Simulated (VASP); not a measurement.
Sc3BN2:

```
Sc B N
1.0
     4.47245    0.00000    0.00000
     0.00000    4.47245    0.00000
     0.00000    0.00000    4.98274
Sc B N
3 1 2
Direct
  0.50000 0.00000 0.54982
  0.00000 0.50000 0.54982
  0.00000 0.00000 0.96015
  0.00000 0.00000 0.61488
  0.50000 0.00000 0.14551
  0.00000 0.50000 0.14551
```

The cell was generated, and may not be a known phase.

```yaml
Program: VASP 6.6.1
Task: relaxation of cell and atoms
Functional: PBE
Potentials_or_basis: VASP PAW PBE potentials, release 64 (Sc_sv, B, N)
Cutoff: 600 eV
k_mesh: 4 × 4 × 4
Occupations: gaussian, width 0.1 eV
Spin: no spin polarisation
```

At the start: pressure 9.0 GPa; volume 16.61 Å³/atom.

How do energy, volume and symmetry change on relaxing?

Over 18 steps the energy falls by 817.3 meV/atom and the volume is 16.71 Å³/atom (+0.6 %); space group P4mm (No. 99, to 0.1 Å) before, P4/mmm (No. 123, to 0.1 Å).

The path:
| step | energy change (eV) | largest force (eV/Å) | pressure (GPa) | volume (Å³) |
| --- | --- | --- | --- | --- |
| 1 | 0.0000 | 13.0436 | 9.04 | 99.67 |
| 2 | -3.0874 | 1.3069 | -6.62 | 113.81 |
| 3 | -3.1929 | 1.9021 | -5.16 | 108.91 |
| 4 | -3.2337 | 1.2121 | -5.97 | 110.45 |
| 5 | -3.5956 | 2.0610 | 4.68 | 101.18 |
| 6 | -3.6457 | 1.4350 | 1.41 | 103.37 |
| 7 | -4.0513 | 1.3108 | 0.96 | 101.92 |
| 8 | -4.4851 | 1.7211 | 8.89 | 96.39 |
| 9 | -4.5295 | 1.7031 | 3.26 | 99.14 |
| 10 | -4.6114 | 1.6988 | 4.91 | 98.04 |
| 11 | -4.8584 | 0.5227 | 0.93 | 100.52 |
| 12 | -4.8642 | 0.6907 | 0.45 | 101.01 |
| 13 | -4.8849 | 0.3098 | -0.29 | 101.21 |
| 14 | -4.8894 | 0.4645 | -0.80 | 101.36 |
| 15 | -4.8990 | 0.2563 | -0.35 | 100.77 |
| 16 | -4.9032 | 0.0880 | 0.26 | 100.04 |
| 17 | -4.9032 | 0.0870 | 0.25 | 100.07 |
| 18 | -4.9040 | 0.0324 | 0.14 | 100.26 |

Final structure:
```yaml
crystal:
  lattice:
    - [4.84000, 0.00000, 0.00000]
    - [0.00000, 4.84000, 0.00000]
    - [0.00000, 0.00000, 4.27979]
  atoms:
    - { symbol: Sc, position: [0.50000, 0.00000, 0.57713] }
    - { symbol: Sc, position: [0.00000, 0.50000, 0.57713] }
    - { symbol: Sc, position: [0.00000, 0.00000, 0.07803] }
    - { symbol: B, position: [0.00000, 0.00000, 0.57830] }
    - { symbol: N, position: [0.50000, 0.00000, 0.07756] }
    - { symbol: N, position: [0.00000, 0.50000, 0.07756] }
```

The PBE cell relaxation behind this (6 atoms in its input) took 19 min (wall time) on one MPI rank of Intel Xeon Platinum 8375C (Ice Lake). Launch command: `mpirun -np 1 vasp_std > vasp.out`. The host was shared with other jobs, which can slow a run.
